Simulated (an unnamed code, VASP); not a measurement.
# InSe2: VASP beside the unnamed code

```xyz
6
Lattice="3.8326 0.0000 0.0000 0.0000 3.8326 0.0000 0.0000 0.0000 9.3391" Properties=species:S:1:pos:R:3 pbc="T T T"
In    0.2118    1.9163    6.5853
In    2.1281    0.0000    2.7538
Se    0.1721    1.9163    3.4274
Se    2.0884    0.0000    5.9117
Se   -0.4800    0.0000   -0.0720
Se    1.4363    1.9163    0.0720
```

Change from the starting cell: mode 1 frozen in at -0.072 Å and mode 2 at -0.480 Å (largest displacements).

Alike in both runs: task single point; functional PBEsol; k mesh 10 × 10 × 4; occupations gaussian, width 0.15 eV; no spin polarisation.

```csv
,VASP,unnamed code
version,VASP 6.6.1,unnamed code
potentials or method,"VASP PAW PBE potentials, release 64 (In_d, Se)","scalar-relativistic, plane waves, PAW"
plane-wave cutoff (eV),500,420
valence electrons in the cell,50,90
```

|  | VASP | unnamed code | unnamed code less VASP |
| --- | --- | --- | --- |
| gap on the k mesh at the Fermi level (eV) | none | none | - |
| pressure (GPa) | 0.5 | 0.4 | -0.09 |
| traceless stress, the component that is largest in VASP (GPa) | 0.50 | 0.48 | -0.023 |
| rms of the force components (eV/Å) | 0.141 | 0.142 | +0.0008 |

VASP's potentials were made for PBE, not for PBEsol, and the unnamed code warns of the same on its side. Atom by atom the forces differ by 0.001 eV/Å (rms over components). A gap of «none» marks a metal or a gap that the smearing closes. With one functional, cell and mesh, what is left measures potentials, basis and numerics. VASP's potentials hold 50 valence electrons a cell and the unnamed code's 90, so a difference there can come from the potentials and not from the codes.

How long it took:

- unnamed code: 24 s of wall time on 4 threads of an Arm Neoverse V2, started by `dft run input.yaml --threads 4 --pin off --max-ram 8192MiB --backend cpu --events-out ev --progress --plain --runs-dir out`.

Each time is that of a single run on a host shared with other jobs, which can slow it. A time includes anything else that the run computed. The unnamed code was a development build.
